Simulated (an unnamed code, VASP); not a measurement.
## One calculation of SbO4, two programs

```
Sb O
1.0
    -1.96273    1.96273    3.73906
     1.96273   -1.96273    3.73906
     1.96273    1.96273   -3.73906
Sb O
1 4
Direct
  0.00000 0.00000 0.00000
  0.75561 0.75561 0.00000
  0.50000 0.00000 0.50000
  0.00000 0.50000 0.50000
  0.24439 0.24439 0.00000
```

Change from the starting cell: species swapped into the SnF4 type (I4/mmm, No. 139).

Alike in both runs: task relaxation of cell and atoms; functional PBE; k mesh 6 × 6 × 6; occupations gaussian, width 0.1 eV; no spin polarisation.

|  | VASP | unnamed code |
| --- | --- | --- |
| version | VASP 6.6.1 | unnamed code |
| potentials or method | VASP PAW PBE potentials, release 64 (Sb, O), cutoff 600 eV | scalar-relativistic, plane waves, PAW |
| valence electrons in the cell | 29 | 39 |

```tsv
	VASP	unnamed code	unnamed code less VASP
gap on the k mesh at the Fermi level, each at its own relaxed structure (eV)	none	none	-
relaxed volume (Å³/atom)	13.67	13.88	+0.216
relaxed length of the cell vector where the two differ most in proportion (Å)	5.220	5.276	+0.0557
```

A gap of «none» marks a metal or a gap that the smearing closes. VASP's potentials hold 29 valence electrons a cell and the unnamed code's 39, so a difference there can come from the potentials and not from the codes.

The k mesh is coarse, so the values compare programs but aren't converged. Spin-orbit coupling is off throughout. Noted on VASP's run: the volume moved by over 15 %.

How long it took:

|  | VASP | unnamed code |
| --- | --- | --- |
| wall time | not given | 25 s |
| run on | 1 core | 1 thread |
| processor | Intel Xeon Platinum 8559C (Emerald Rapids) | Intel Xeon Platinum 8488C (Sapphire Rapids) |
| launch command | `mpirun -np 1 vasp_std > vasp.out` | `dft run input.yaml --threads 1 --pin off --max-ram 2560MiB --backend cpu --events-out ev --progress --plain --runs-dir out` |

Each run was timed once on a host shared with other jobs, which can slow it. The unnamed code's time covers its whole relaxation, of 12 steps. The unnamed code was a development build.
